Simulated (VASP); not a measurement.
# Hf3H4 (Im-3m) in VASP: single point with PBE

Aim: the single point of Hf3H4 with PBE.

Program: VASP 6.6.1. These are calculated values, not measurements. Logs are shortened: lines on timing, memory, paths and dates and some standing lists are left out, and cuts for length are marked.

**1. The cell of the first run**

The structure is cubic, space group Im-3m (No. 229). Conventional cell: a = 5.516 Å, b = 5.516 Å, c = 5.516 Å, α = 90.00°, β = 90.00°, γ = 90.00°. Hf (site symmetry 4/mmm) has 8 H at 2.39 Å and 4 Hf at 2.76 Å within 3.2 Å. Within 3.2 Å of H (site symmetry -3m) lie 6 Hf at 2.39 Å and 6 H at 2.76 Å.

The cell was generated, and may not be a known phase.

**2. Single point, PBE**

File INCAR:

```
ALGO = Normal
EDIFF = 1E-6
ENCUT = 500
GGA = PE
GGA_COMPAT = False
ISIF = 2
ISMEAR = 0
LASPH = True
LCHARG = True
LELF = True
LREAL = False
LVHAR = True
LWAVE = False
NBANDS = 26
NELM = 120
PREC = Accurate
SIGMA = 0.2
```

File KPOINTS:

```
k-points
0
Gamma
  4 4 4
```

File POSCAR:

```
Hf3H4
1.0
   -2.7581223626      2.7581223626      2.7581223626
    2.7581223626     -2.7581223626      2.7581223626
    2.7581223626      2.7581223626     -2.7581223626
Hf H
3 4
Direct
    0.0000000000      0.5000000000      0.5000000000
    0.5000000000      0.0000000000      0.5000000000
    0.5000000000      0.5000000000      0.0000000000
    0.5000000000      0.5000000000      0.5000000000
    0.0000000000      0.0000000000      0.5000000000
    0.0000000000      0.5000000000      0.0000000000
    0.5000000000      0.0000000000      0.0000000000
```

Potentials or basis: VASP PAW PBE potentials, release 64 (Hf_pv, H).

Command:

```sh
> cat potpaw_PBE.64/Hf_pv/POTCAR potpaw_PBE.64/H/POTCAR > POTCAR
> mpirun -np 1 vasp_std > vasp.out
```

OUTCAR:

```text
EDIFF = 1E-6
   ENCUT = 500
   GGA = PE
   ISIF = 2
   ISMEAR = 0
   LASPH = True
   LREAL = False
   NELM = 120
   PREC = Accurate

 ion  position               nearest neighbor table
   1  0.000  0.500  0.500-   2 2.76   3 2.76   3 2.76   2 2.76
   2  0.500  0.000  0.500-   1 2.76   3 2.76   3 2.76   1 2.76
   3  0.500  0.500  0.000-   1 2.76   2 2.76   2 2.76   1 2.76
   4  0.500  0.500  0.500-
   5  0.000  0.000  0.500-
   6  0.000  0.500  0.000-
   7  0.500  0.000  0.000-

  LATTYP: Found a body centered cubic cell.
 ALAT       =     5.5162447252

  Lattice vectors:

 A1 = (  -2.7581223626,   2.7581223626,   2.7581223626)
 A2 = (   2.7581223626,  -2.7581223626,   2.7581223626)
 A3 = (   2.7581223626,   2.7581223626,  -2.7581223626)

Analysis of symmetry for initial positions (statically):
=====================================================================
 Subroutine PRICEL returns:
 Original cell was already a primitive cell.

 Routine SETGRP: Setting up the symmetry group for a
 body centered cubic supercell.

 Subroutine GETGRP returns: Found 48 space group operations
 (whereof 48 operations were pure point group operations)
 out of a pool of 48 trial point group operations.

The static configuration has the point symmetry O_h .

Analysis of symmetry for dynamics (positions and initial velocities):
=====================================================================
 Subroutine PRICEL returns:
 Original cell was already a primitive cell.

 Routine SETGRP: Setting up the symmetry group for a
 body centered cubic supercell.

 Subroutine GETGRP returns: Found 48 space group operations
 (whereof 48 operations were pure point group operations)
 out of a pool of 48 trial point group operations.

The dynamic configuration has the point symmetry O_h .

 Subroutine INISYM returns: Found 48 space group operations
 (whereof 48 operations are pure point group operations),
 and found     1 'primitive' translations

----------------------------------------------------------------------------------------

                                     Primitive cell

  volume of cell :      83.9268

  direct lattice vectors                    reciprocal lattice vectors
    -2.758122363  2.758122363  2.758122363     0.000000000  0.181282748  0.181282748
     2.758122363 -2.758122363  2.758122363     0.181282748  0.000000000  0.181282748
     2.758122363  2.758122363 -2.758122363     0.181282748  0.181282748  0.000000000

  length of vectors
     4.777208066  4.777208066  4.777208066     0.256372520  0.256372520  0.256372520

  position of ions in fractional coordinates (direct lattice)
     0.000000000  0.500000000  0.500000000
     0.500000000  0.000000000  0.500000000
     0.500000000  0.500000000  0.000000000
     0.500000000  0.500000000  0.500000000
     0.000000000  0.000000000  0.500000000
     0.000000000  0.500000000  0.000000000
     0.500000000  0.000000000  0.000000000

  ion indices of the primitive-cell ions
   primitive index   ion index
                 1           1
                 2           2
                 3           3
                 4           4
                 5           5
                 6           6
                 7           7

----------------------------------------------------------------------------------------

 KPOINTS: k-points

Automatic generation of k-mesh.
 Grid dimensions read from file:
 generate k-points for:    4    4    4

 Generating k-lattice:

  Cartesian coordinates                     Fractional coordinates (reciprocal lattice)
     0.000000000  0.045320687  0.045320687     0.250000000  0.000000000  0.000000000
     0.045320687  0.000000000  0.045320687     0.000000000  0.250000000  0.000000000
     0.045320687  0.045320687  0.000000000     0.000000000  0.000000000  0.250000000

  Length of vectors
     0.064093130  0.064093130  0.064093130

  Shift w.r.t. Gamma in fractional coordinates (k-lattice)
     0.000000000  0.000000000  0.000000000

 Subroutine IBZKPT returns following result:
 ===========================================

 Found      8 irreducible k-points:

 Following reciprocal coordinates:
            Coordinates               Weight
  0.000000  0.000000  0.000000      1.000000
  0.250000  0.000000  0.000000     12.000000
  0.500000  0.000000  0.000000      6.000000
  0.250000  0.250000  0.000000     24.000000
  0.250000  0.250000  0.250000      2.000000
 -0.250000  0.250000  0.250000      6.000000
  0.500000  0.500000  0.250000     12.000000
  0.500000  0.500000  0.500000      1.000000
   k-points           NKPTS =      8   k-points in BZ     NKDIM =      8   number of bands    NBANDS=     26
   number of dos      NEDOS =    301   number of ions     NIONS =      7
   total plane-waves  NPLWV =  46656
   dimension x,y,z NGX =    36 NGY =   36 NGZ =   36
   dimension x,y,z NGXF=    72 NGYF=   72 NGZF=   72
   ions per type =               3   4
   NGX,Y,Z   is equivalent  to a cutoff of  12.53, 12.53, 12.53 a.u.
   NGXF,Y,Z  is equivalent  to a cutoff of  25.06, 25.06, 25.06 a.u.
 SYSTEM =  unknown system
   PREC   = accura    normal or accurate (medium, high low for compatibility)
   ISTART =      0    job   : 0-new  1-cont  2-samecut
   ICHARG =      2    charge: 1-file 2-atom 10-const
   ISPIN  =      1    spin polarized calculation?
   LNONCOLLINEAR =      F non collinear calculations
   LSORBIT =      F    spin-orbit coupling
   LASPH  =      T    aspherical Exc in radial PAW
   ENCUT  =  500.0 eV  36.75 Ry    6.06 a.u.   8.71  8.71  8.71*2*pi/ulx,y,z
   NELM   =    120;   NELMIN=  2; NELMDL= -5     # of ELM steps
   EDIFF  = 0.1E-05   stopping-criterion for ELM
   LREAL  =      F    real-space projection
   EDIFFG = 0.1E-04   stopping-criterion for IOM
   NSW    =      0    number of steps for IOM
   IBRION =     -1    ionic relax: 0-MD 1-quasi-New 2-CG
   NFREE  =      0    steps in history (QN), initial steepest desc. (CG)
   ISIF   =      2    stress and relaxation
   ISYM   =      2    0-nonsym 1-usesym 2-fastsym
   POTIM  = 0.5000    time-step for ionic-motion
   TEBEG  =    0.0;   TEEND  =   0.0 temperature during run
   PSTRESS=    0.0 pullay stress
   NELECT =      34.0000    total number of electrons
   NUPDOWN=      -1.0000    fix difference up-down
   EMIN   =  10.00;   EMAX   =-10.00  energy-range for DOS
   EFERMI =   0.00;   METHOD = LEGACY
   ISMEAR =     0;   SIGMA  =   0.20  broadening in eV -4-tet -1-fermi 0-gaus
   EFERMI_NEDOS =   21; number of points for ismear=-14 and -15
   IALGO  =     38    algorithm
   IMIX   =      4    mixing-type and parameters
     AMIX     =   0.40;   BMIX     =  1.00
     AMIX_MAG =   1.60;   BMIX_MAG =  1.00
  volume/ion in A,a.u.               =      11.99        80.91
  Fermi-wavevector in a.u.,A,eV,Ry     =   1.211344  2.289109 19.964578  1.467355
  Thomas-Fermi vector in A             =   2.346863
   LORBIT       =      0    0 simple, 1 ext, 2 COOP (PROOUT), +10 PAW based schemes
   GGA     = PE    functional components
   LHFCALC =     F    Hartree Fock is set to
   AEXX    =    0.0000 exact exchange contribution
   IVDW    =     0    specifies the selected vdW correction
   LEPSILON=     F    determine dielectric tensor
   LRPA    =     F    only Hartree local field effects (RPA)
 non-spin polarized calculation
 Gauss-broadening in eV      SIGMA  =   0.20
  energy-cutoff  :      500.00
  volume of cell :       83.93
 maximum number of plane-waves:      2214
 NGX is ok and might be reduce to    36

 number of electron      33.9999993 magnetization

 Free energy of the ion-electron system (eV)
  ---------------------------------------------------
  ext. energy  EPLUGINS =         0.00000000
  ---------------------------------------------------
  free energy    TOTEN  =       -41.06472059 eV

  energy without entropy =      -40.96665315  energy(sigma->0) =      -41.01568687

 E-fermi :   4.3816     XC(G=0): -10.7437

 val. band max:        4.3456425939   @ k =   0.2500   0.2500   0.0000
 cond. band min:       4.5300045609   @ k =   0.2500   0.2500   0.0000
 fundamental gap:      0.1843619669
 Fermi energy:         4.3816480838

 k-point     1 :       0.0000    0.0000    0.0000
  band No.  band energies     occupation
      1     -27.0968      2.00000
      2     -27.0968      2.00000
      3     -27.0968      2.00000
      4     -26.5198      2.00000
      5     -26.5198      2.00000
      6     -26.5198      2.00000
[... 18 lines left out ...]
     25       8.6880      0.00000
     26       8.6880      0.00000

 k-point     2 :       0.2500    0.0000    0.0000
  band No.  band energies     occupation
      1     -27.1025      2.00000
      2     -26.9164      2.00000
      3     -26.9011      2.00000
      4     -26.5390      2.00000
      5     -26.5174      2.00000
      6     -26.5083      2.00000
[... 18 lines left out ...]
     25       8.8321      0.00000
     26       9.0982      0.00000

 k-point     3 :       0.5000    0.0000    0.0000
  band No.  band energies     occupation
      1     -27.1082      2.00000
      2     -26.6062      2.00000
      3     -26.5384      2.00000
      4     -26.5150      2.00000
      5     -26.4321      2.00000
      6     -26.4214      2.00000
[... 18 lines left out ...]
     25       8.7055      0.00000
     26       9.5326      0.00000

 k-point     4 :       0.2500    0.2500    0.0000
  band No.  band energies     occupation
      1     -26.9284      2.00000
      2     -26.9160      2.00000
      3     -26.5849      2.00000
      4     -26.5147      2.00000
      5     -26.4945      2.00000
      6     -26.4225      2.00000
[... 18 lines left out ...]
     25       8.2244      0.00000
     26       8.6589      0.00000

 k-point     5 :       0.2500    0.2500    0.2500
  band No.  band energies     occupation
      1     -26.5764      2.00000
      2     -26.4847      2.00000
      3     -26.4847      2.00000
      4     -26.4536      2.00000
      5     -26.4536      2.00000
      6     -26.4536      2.00000
[... 18 lines left out ...]
     25       7.0207      0.00000
     26       7.2715      0.00000

 k-point     6 :      -0.2500    0.2500    0.2500
  band No.  band energies     occupation
      1     -27.1183      2.00000
      2     -27.1183      2.00000
      3     -26.6096      2.00000
      4     -26.5059      2.00000
      5     -26.5059      2.00000
      6     -26.4188      2.00000
[... 18 lines left out ...]
     25       7.4423      0.00000
     26       9.0841      0.00000

 k-point     7 :       0.5000    0.5000    0.2500
  band No.  band energies     occupation
      1     -27.1336      2.00000
      2     -26.9655      2.00000
      3     -26.9522      2.00000
      4     -26.4948      2.00000
      5     -26.4913      2.00000
      6     -26.4641      2.00000
[... 18 lines left out ...]
     25       7.8476      0.00000
     26       9.2051      0.00000

 k-point     8 :       0.5000    0.5000    0.5000
  band No.  band energies     occupation
      1     -27.1574      2.00000
      2     -27.1574      2.00000
      3     -27.1574      2.00000
      4     -26.4763      2.00000
      5     -26.4763      2.00000
      6     -26.4763      2.00000
[... 18 lines left out ...]
     25       7.3421      0.00000
     26       9.7859      0.00000

------------------------ aborting loop because EDIFF is reached ----------------------------------------

  FORCE on cell =-STRESS in cart. coord.  units (eV):
  Direction    XX          YY          ZZ          XY          YZ          ZX
  --------------------------------------------------------------------------------------
  -------------------------------------------------------------------------------------
  Total       -0.6161627     -0.6161627     -0.6161627      0.0000000      0.0000000     -0.0000000
  in kB      -11.7626566    -11.7626566    -11.7626566      0.0000000      0.0000000     -0.0000000
  external PRESSURE =     -11.7626566 kB  Pullay stress =       0.0000000 kB

 VOLUME and BASIS-vectors are now :
 -----------------------------------------------------------------------------
  energy-cutoff  :      500.00
  volume of cell :       83.93
      direct lattice vectors                 reciprocal lattice vectors
    -2.758122363  2.758122363  2.758122363     0.000000000  0.181282748  0.181282748
     2.758122363 -2.758122363  2.758122363     0.181282748  0.000000000  0.181282748
     2.758122363  2.758122363 -2.758122363     0.181282748  0.181282748  0.000000000

 POSITION                                       TOTAL-FORCE (eV/Angst)
 -----------------------------------------------------------------------------------
      2.75812      0.00000      0.00000         0.000000      0.000000     -0.000000
      0.00000      2.75812      0.00000        -0.000000      0.000000      0.000000
      0.00000      0.00000      2.75812         0.000000      0.000000      0.000000
      1.37906      1.37906      1.37906        -0.000000     -0.000000     -0.000000
      1.37906      1.37906     -1.37906        -0.000000     -0.000000     -0.000000
      1.37906     -1.37906      1.37906        -0.000000     -0.000000     -0.000000
     -1.37906      1.37906      1.37906        -0.000000     -0.000000     -0.000000
 -----------------------------------------------------------------------------------
    total drift:                                0.000000      0.000000     -0.000000

  FREE ENERGIE OF THE ION-ELECTRON SYSTEM (eV)
  ---------------------------------------------------
  free  energy   TOTEN  =       -41.0647205882 eV

  energy  without entropy=      -40.9666531533  energy(sigma->0) =      -41.01568687
```

It took 60 s on 1 thread of Intel Xeon 8481C, shared host; peak memory 0.21 GiB.

What came out:

* Free energy: -41.0647 eV
* Pressure: -1.2 GPa
* Band gap on the k mesh: zero (bands 17 and 18 overlap by 5.18 eV)

Caveat: the k points lie up to 0.40 Å⁻¹ apart, too coarse for converged energies and pressures of a metal; spin-orbit coupling is left out, which moves the levels of the heavy elements.

The gap in the log of VASP goes by the Fermi energy; the results here count the filled bands.